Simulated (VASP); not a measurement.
# Li3ZrN2 (P6/mmm) in VASP: a series of runs

The runs below take Li3ZrN2 through single point, relaxation of cell and atoms, with PBE.

All numbers are computed with VASP 6.6.1; they aren't measurements. Logs are shortened: lines on timing, memory, paths and dates and some standing lists are left out, and cuts for length are marked.

## (1) The cell of the first run

Symmetry: P6/mmm, No. 191, hexagonal system. The conventional cell has a = 4.484 Å, b = 4.484 Å, c = 3.281 Å, α = 90.00°, β = 90.00°, γ = 120.00°. Within 2.8 Å of Li (site symmetry mmm) lie 4 N at 2.09 Å and 4 Li at 2.24 Å and 4 Zr at 2.78 Å. Within 3.4 Å of Zr (site symmetry 6/mmm) lie 6 N at 2.59 Å and 12 Li at 2.78 Å and 2 Zr at 3.28 Å. N (site symmetry -6m2) has 6 Li at 2.09 Å and 3 Zr at 2.59 Å and 3 N at 2.59 Å within 2.8 Å.

The cell was generated, and may not be a known phase.

## (2) Single point, PBE

Contents of INCAR:

```
PREC = Accurate ; ENCUT = 520
EDIFF = 1E-7 ; ISMEAR = 0
SIGMA = 0.1 ; LREAL = F
LASPH = T ; NELM = 80
ALGO = Normal ; ISIF = 2
LWAVE = F ; LCHARG = F
GGA = PE ; NBANDS = 24
```

Contents of KPOINTS:

```
Automatic mesh
0
Gamma
  12 12 12
```

Contents of POSCAR:

```
Li3ZrN2
1.0
    4.4835587178      0.0000000000      0.0000000000
   -2.2417793589      3.8828757490      0.0000000000
    0.0000000000      0.0000000000      3.2805850455
Li Zr N
3 1 2
Direct
    0.5000000000      0.0000000000      0.5000000000
    0.5000000000      0.5000000000      0.5000000000
    0.0000000000      0.5000000000      0.5000000000
    0.0000000000      0.0000000000      0.0000000000
    0.3333333333      0.6666666667      0.0000000000
    0.6666666667      0.3333333333      0.0000000000
```

Potentials or basis: VASP PAW PBE potentials, release 64 (Li_sv, Zr_sv, N).

Started as:

```
> cat potpaw_PBE.64/Li_sv/POTCAR potpaw_PBE.64/Zr_sv/POTCAR potpaw_PBE.64/N/POTCAR > POTCAR
> mpirun -np 1 vasp_std > vasp.out
```

OUTCAR:

```text
PREC = Accurate
   ENCUT = 520
   EDIFF = 1E-7
   ISMEAR = 0
   LREAL = F
   LASPH = T
   NELM = 80
   ISIF = 2
   GGA = PE

 ion  position               nearest neighbor table
   1  0.500  0.000  0.500-   5 2.09   6 2.09   5 2.09   6 2.09   2 2.24   3 2.24   2 2.24   3 2.24
                             4 2.78   4 2.78   4 2.78   4 2.78
   2  0.500  0.500  0.500-   5 2.09   6 2.09   5 2.09   6 2.09   3 2.24   3 2.24   1 2.24   1 2.24
                             4 2.78   4 2.78   4 2.78   4 2.78
   3  0.000  0.500  0.500-   5 2.09   6 2.09   5 2.09   6 2.09   2 2.24   2 2.24   1 2.24   1 2.24
                             4 2.78   4 2.78   4 2.78   4 2.78
   4  0.000  0.000  0.000-   5 2.59   6 2.59   6 2.59   5 2.59   6 2.59   5 2.59   1 2.78   1 2.78
                             1 2.78   1 2.78   3 2.78   3 2.78   3 2.78   2 2.78   2 2.78   3 2.78
   5  0.333  0.667  0.000-   3 2.09   3 2.09   1 2.09   1 2.09   2 2.09   2 2.09   4 2.59   4 2.59
                             4 2.59
   6  0.667  0.333  0.000-   3 2.09   3 2.09   1 2.09   1 2.09   2 2.09   2 2.09   4 2.59   4 2.59
                             4 2.59

  LATTYP: Found a hexagonal cell.
 ALAT       =     4.4835587178
 C/A-ratio  =     0.7316922231

  Lattice vectors:

 A1 = (   4.4835587178,   0.0000000000,   0.0000000000)
 A2 = (  -2.2417793589,   3.8828757490,   0.0000000000)
 A3 = (   0.0000000000,   0.0000000000,   3.2805850455)

Analysis of symmetry for initial positions (statically):
=====================================================================
 Subroutine PRICEL returns:
 Original cell was already a primitive cell.

 Routine SETGRP: Setting up the symmetry group for a
 hexagonal supercell.

 Subroutine GETGRP returns: Found 24 space group operations
 (whereof 24 operations were pure point group operations)
 out of a pool of 24 trial point group operations.

The static configuration has the point symmetry D_6h.

Analysis of symmetry for dynamics (positions and initial velocities):
=====================================================================
 Subroutine PRICEL returns:
 Original cell was already a primitive cell.

 Routine SETGRP: Setting up the symmetry group for a
 hexagonal supercell.

 Subroutine GETGRP returns: Found 24 space group operations
 (whereof 24 operations were pure point group operations)
 out of a pool of 24 trial point group operations.

The dynamic configuration has the point symmetry D_6h.

 Subroutine INISYM returns: Found 24 space group operations
 (whereof 24 operations are pure point group operations),
 and found     1 'primitive' translations

----------------------------------------------------------------------------------------

                                     Primitive cell

  volume of cell :      57.1120

  direct lattice vectors                    reciprocal lattice vectors
     4.483558718  0.000000000  0.000000000     0.223037115  0.128770538  0.000000000
    -2.241779359  3.882875749  0.000000000     0.000000000  0.257541076  0.000000000
     0.000000000  0.000000000  3.280585046     0.000000000  0.000000000  0.304823678

  length of vectors
     4.483558718  4.483558718  3.280585046     0.257541076  0.257541076  0.304823678

  position of ions in fractional coordinates (direct lattice)
     0.500000000  0.000000000  0.500000000
     0.500000000  0.500000000  0.500000000
     0.000000000  0.500000000  0.500000000
     0.000000000  0.000000000  0.000000000
     0.333333333  0.666666667  0.000000000
     0.666666667  0.333333333  0.000000000

  ion indices of the primitive-cell ions
   primitive index   ion index
                 1           1
                 2           2
                 3           3
                 4           4
                 5           5
                 6           6

----------------------------------------------------------------------------------------

 KPOINTS: Automatic mesh

Automatic generation of k-mesh.
 Grid dimensions read from file:
 generate k-points for:   12   12   12

 Generating k-lattice:

  Cartesian coordinates                     Fractional coordinates (reciprocal lattice)
     0.018586426  0.010730878  0.000000000     0.083333333 -0.000000000  0.000000000
     0.000000000  0.021461756  0.000000000     0.000000000  0.083333333  0.000000000
     0.000000000  0.000000000  0.025401973     0.000000000  0.000000000  0.083333333

  Length of vectors
     0.021461756  0.021461756  0.025401973

  Shift w.r.t. Gamma in fractional coordinates (k-lattice)
     0.000000000  0.000000000  0.000000000

 Subroutine IBZKPT returns following result:
 ===========================================

 Found    133 irreducible k-points:

 Following reciprocal coordinates:
            Coordinates               Weight
  0.000000  0.000000  0.000000      1.000000
  0.083333 -0.000000  0.000000      6.000000
  0.166667 -0.000000  0.000000      6.000000
  0.250000 -0.000000  0.000000      6.000000
  0.333333 -0.000000  0.000000      6.000000
  0.416667 -0.000000  0.000000      6.000000
[... 16 lines left out ...]
  0.250000 -0.000000  0.083333     12.000000
  0.333333 -0.000000  0.083333     12.000000
 [... further k-points ...]
   k-points           NKPTS =    133   k-points in BZ     NKDIM =    133   number of bands    NBANDS=     24
   number of dos      NEDOS =    301   number of ions     NIONS =      6
   total plane-waves  NPLWV =  31104
   dimension x,y,z NGX =    36 NGY =   36 NGZ =   24
   dimension x,y,z NGXF=    72 NGYF=   72 NGZF=   48
   ions per type =               3   1   2
   NGX,Y,Z   is equivalent  to a cutoff of  13.35, 13.35, 12.16 a.u.
   NGXF,Y,Z  is equivalent  to a cutoff of  26.70, 26.70, 24.32 a.u.
 SYSTEM =  unknown system
   PREC   = accura    normal or accurate (medium, high low for compatibility)
   ISTART =      0    job   : 0-new  1-cont  2-samecut
   ICHARG =      2    charge: 1-file 2-atom 10-const
   ISPIN  =      1    spin polarized calculation?
   LNONCOLLINEAR =      F non collinear calculations
   LSORBIT =      F    spin-orbit coupling
   LASPH  =      T    aspherical Exc in radial PAW
   ENCUT  =  520.0 eV  38.22 Ry    6.18 a.u.   8.34  8.34  6.10*2*pi/ulx,y,z
   NELM   =     80;   NELMIN=  2; NELMDL= -5     # of ELM steps
   EDIFF  = 0.1E-06   stopping-criterion for ELM
   LREAL  =      F    real-space projection
   EDIFFG = 0.1E-05   stopping-criterion for IOM
   NSW    =      0    number of steps for IOM
   IBRION =     -1    ionic relax: 0-MD 1-quasi-New 2-CG
   NFREE  =      0    steps in history (QN), initial steepest desc. (CG)
   ISIF   =      2    stress and relaxation
   ISYM   =      2    0-nonsym 1-usesym 2-fastsym
   POTIM  = 0.5000    time-step for ionic-motion
   TEBEG  =    0.0;   TEEND  =   0.0 temperature during run
   PSTRESS=    0.0 pullay stress
   NELECT =      31.0000    total number of electrons
   NUPDOWN=      -1.0000    fix difference up-down
   EMIN   =  10.00;   EMAX   =-10.00  energy-range for DOS
   EFERMI =   0.00;   METHOD = LEGACY
   ISMEAR =     0;   SIGMA  =   0.10  broadening in eV -4-tet -1-fermi 0-gaus
   EFERMI_NEDOS =   21; number of points for ismear=-14 and -15
   IALGO  =     38    algorithm
   IMIX   =      4    mixing-type and parameters
     AMIX     =   0.40;   BMIX     =  1.00
     AMIX_MAG =   1.60;   BMIX_MAG =  1.00
  volume/ion in A,a.u.               =       9.52        64.24
  Fermi-wavevector in a.u.,A,eV,Ry     =   1.335425  2.523587 24.264086  1.783360
  Thomas-Fermi vector in A             =   2.464130
   LORBIT       =      0    0 simple, 1 ext, 2 COOP (PROOUT), +10 PAW based schemes
   GGA     = PE    functional components
   LHFCALC =     F    Hartree Fock is set to
   AEXX    =    0.0000 exact exchange contribution
   IVDW    =     0    specifies the selected vdW correction
   LEPSILON=     F    determine dielectric tensor
   LRPA    =     F    only Hartree local field effects (RPA)
 non-spin polarized calculation
 Gauss-broadening in eV      SIGMA  =   0.10
  energy-cutoff  :      520.00
  volume of cell :       57.11
 maximum number of plane-waves:      1555
 NGX is ok and might be reduce to    36

 number of electron      31.0000017 magnetization

 Free energy of the ion-electron system (eV)
  ---------------------------------------------------
  ext. energy  EPLUGINS =         0.00000000
  ---------------------------------------------------
  free energy    TOTEN  =       -31.45664412 eV

  energy without entropy =      -31.44130809  energy(sigma->0) =      -31.44897610

 E-fermi :   6.4063     XC(G=0): -11.1586

 val. band max:        6.4030542868   @ k =   0.2500   0.2500   0.5000
 cond. band min:       6.4094596771   @ k =   0.0833  -0.0000   0.0000
 fundamental gap:      0.0064053902
 Fermi energy:         6.4063256551

 k-point     1 :       0.0000    0.0000    0.0000
  band No.  band energies     occupation
      1     -42.2327      2.00000
      2     -38.2307      2.00000
      3     -38.0165      2.00000
      4     -38.0165      2.00000
      5     -20.2393      2.00000
      6     -20.2393      2.00000
[... 16 lines left out ...]
     23      12.0539      0.00000
     24      13.3313      0.00000

 k-point     2 :       0.0833   -0.0000    0.0000
  band No.  band energies     occupation
      1     -42.2325      2.00000
      2     -38.2276      2.00000
      3     -38.0198      2.00000
      4     -38.0165      2.00000
      5     -20.2420      2.00000
      6     -20.2397      2.00000
[... 16 lines left out ...]
     23      12.1270      0.00000
     24      13.3724      0.00000

 k-point     3 :       0.1667   -0.0000    0.0000
  band No.  band energies     occupation
      1     -42.2319      2.00000
      2     -38.2188      2.00000
      3     -38.0295      2.00000
      4     -38.0166      2.00000
      5     -20.2493      2.00000
      6     -20.2409      2.00000
[... 16 lines left out ...]
     23      12.2716      0.00000
     24      13.4891      0.00000
[... 514 lines left out ...]
 k-point    23 :       0.2500   -0.0000    0.0833
  band No.  band energies     occupation
      1     -42.2286      2.00000
      2     -38.2046      2.00000
      3     -38.0442      2.00000
      4     -38.0165      2.00000
      5     -20.2563      2.00000
      6     -20.2392      2.00000
[... 16 lines left out ...]
     23      12.6886      0.00000
     24      13.9668      0.00000

 k-point    24 :       0.3333   -0.0000    0.0833
  band No.  band energies     occupation
      1     -42.2279      2.00000
      2     -38.1873      2.00000
      3     -38.0624      2.00000
      4     -38.0166      2.00000
      5     -20.2664      2.00000
      6     -20.2408      2.00000
[... 16 lines left out ...]
     23      12.7148      0.00000
     24      14.1101      0.00000

 [... further k-points ...]

------------------------ aborting loop because EDIFF is reached ----------------------------------------

  FORCE on cell =-STRESS in cart. coord.  units (eV):
  Direction    XX          YY          ZZ          XY          YZ          ZX
  --------------------------------------------------------------------------------------
  -------------------------------------------------------------------------------------
  Total        0.0039574      0.0039574      0.0130072      0.0000000      0.0000000      0.0000000
  in kB        0.1110184      0.1110184      0.3648948      0.0000000      0.0000000      0.0000000
  external PRESSURE =       0.1956439 kB  Pullay stress =       0.0000000 kB

 VOLUME and BASIS-vectors are now :
 -----------------------------------------------------------------------------
  energy-cutoff  :      520.00
  volume of cell :       57.11
      direct lattice vectors                 reciprocal lattice vectors
     4.483558718  0.000000000  0.000000000     0.223037115  0.128770538  0.000000000
    -2.241779359  3.882875749  0.000000000     0.000000000  0.257541076  0.000000000
     0.000000000  0.000000000  3.280585046     0.000000000  0.000000000  0.304823678

 POSITION                                       TOTAL-FORCE (eV/Angst)
 -----------------------------------------------------------------------------------
      2.24178      0.00000      1.64029        -0.000000     -0.000000      0.000000
      1.12089      1.94144      1.64029        -0.000000     -0.000000      0.000000
     -1.12089      1.94144      1.64029        -0.000000     -0.000000      0.000000
      0.00000      0.00000      0.00000        -0.000000     -0.000000      0.000000
     -0.00000      2.58858      0.00000        -0.000000     -0.000000      0.000000
      2.24178      1.29429      0.00000         0.000000      0.000000     -0.000000
 -----------------------------------------------------------------------------------
    total drift:                                0.000000      0.000000      0.000000

  FREE ENERGIE OF THE ION-ELECTRON SYSTEM (eV)
  ---------------------------------------------------
  free  energy   TOTEN  =       -31.4566441164 eV

  energy  without entropy=      -31.4413080934  energy(sigma->0) =      -31.44897610
```

Run time: 80 s. Hardware: 1 thread of Intel Xeon 6975P-C (Granite Rapids), shared host; peak memory 0.29 GiB.

What came out:

| Property | Result |
| --- | --- |
| Free energy | -31.4566 eV |
| Band gap on the k mesh | zero (an odd number of electrons rules out a gap without spin polarisation) |

Caveat: the cutoff is under 1.25 times the usual one of these potentials, so pressure, stress and relaxed cells hold a basis-set (Pulay) error.

## (3) Relaxation of cell and atoms, PBE

Contents of INCAR:

```
  ALGO = Normal
  EDIFF = 1E-6
  EDIFFG = -0.01
  ENCUT = 600
  GGA = PE
  IBRION = 2
  ISIF = 3
  ISMEAR = 0
  LASPH = T
  LCHARG = F
  LREAL = F
  LWAVE = F
  NELM = 100
  NSW = 100
  PREC = Accurate
  SIGMA = 0.1
```

Contents of KPOINTS:

```
k-points
0
Gamma
  12 12 12
```

POSCAR, as its differences from that of step 2:

```diff
@@ -2,5 +2,5 @@
 1.0
-    4.4835587178      0.0000000000      0.0000000000
-   -2.2417793589      3.8828757490      0.0000000000
-    0.0000000000      0.0000000000      3.2805850455
+    4.4989754626      0.0000000000      0.0000000000
+   -2.2494877313      3.8962270416      0.0000000000
+    0.0000000000      0.0000000000      3.2562525458
 Li Zr N
```

Potentials or basis: VASP PAW PBE potentials, release 64 (Li_sv, Zr_sv, N).

Started as:

```
> cat potpaw_PBE.64/Li_sv/POTCAR potpaw_PBE.64/Zr_sv/POTCAR potpaw_PBE.64/N/POTCAR > POTCAR
> mpirun -np 1 vasp_std > vasp.out
```

Wall time 2.7 min (1 thread of Intel Xeon 6975P-C (Granite Rapids), shared host); peak memory 0.31 GiB.

Results (log left out):

```yaml
Free_energy: -31.4613 eV
Relaxed_volume: 9.49 Å³/atom
Relaxed_cell: a = 4.480 Å, b = 4.480 Å, c = 3.277 Å, α = 90.00°, β = 90.00°, γ = 120.00°
Space_group_after_relaxing_to_0.1_Å: P6/mmm (No. 191)
Energy_gained_by_relaxing: 0.4 meV/atom
Ionic_steps: 4
Pressure_after_relaxing: 0.1 GPa
Band_gap_on_the_k_mesh: zero (an odd number of electrons rules out a gap without spin polarisation)
```

The path:
| step | energy change (eV) | largest force (eV/Å) | pressure (GPa) | volume (Å³) |
| --- | --- | --- | --- | --- |
| 1 | 0.0000 | 0.0000 | -0.12 | 57.08 |
| 2 | -0.0019 | 0.0000 | 0.01 | 57.02 |
| 3 | -0.0024 | 0.0000 | 0.16 | 56.96 |
| 4 | -0.0025 | 0.0000 | 0.14 | 56.97 |

Final structure:
```yaml
crystal:
  lattice:
    - [4.48008, 0.00000, 0.00000]
    - [-2.24004, 3.87986, 0.00000]
    - [0.00000, 0.00000, 3.27731]
  atoms:
    - { symbol: Li, position: [0.50000, 0.00000, 0.50000] }
    - { symbol: Li, position: [0.50000, 0.50000, 0.50000] }
    - { symbol: Li, position: [0.00000, 0.50000, 0.50000] }
    - { symbol: Zr, position: [0.00000, 0.00000, 0.00000] }
    - { symbol: N, position: [0.33333, 0.66667, 0.00000] }
    - { symbol: N, position: [0.66667, 0.33333, 0.00000] }
```

Levels at points of the mesh, in eV from the Fermi level:
| k point | band 12 | band 13 | band 14 | band 15 | band 16 | band 17 | band 18 | band 19 |
| --- | --- | --- | --- | --- | --- | --- | --- | --- |
| (0.00, 0.00, 0.00) | -2.19 | -1.94 | -0.80 | -0.80 | 0.05 | 2.89 | 2.89 | 4.78 |
| (0.50, 0.00, 0.00) | -1.99 | -1.56 | -1.18 | -0.82 | -0.32 | 2.66 | 2.76 | 3.79 |
| (0.00, 0.00, 0.50) | -3.54 | -2.82 | -0.84 | -0.84 | 0.23 | 0.23 | 4.19 | 4.73 |
| (0.50, 0.00, 0.50) | -3.03 | -3.01 | -0.65 | -0.62 | -0.14 | 1.26 | 1.78 | 3.15 |

Caveat: the cutoff is under 1.25 times the usual one of these potentials, so pressure, stress and relaxed cells hold a basis-set (Pulay) error.
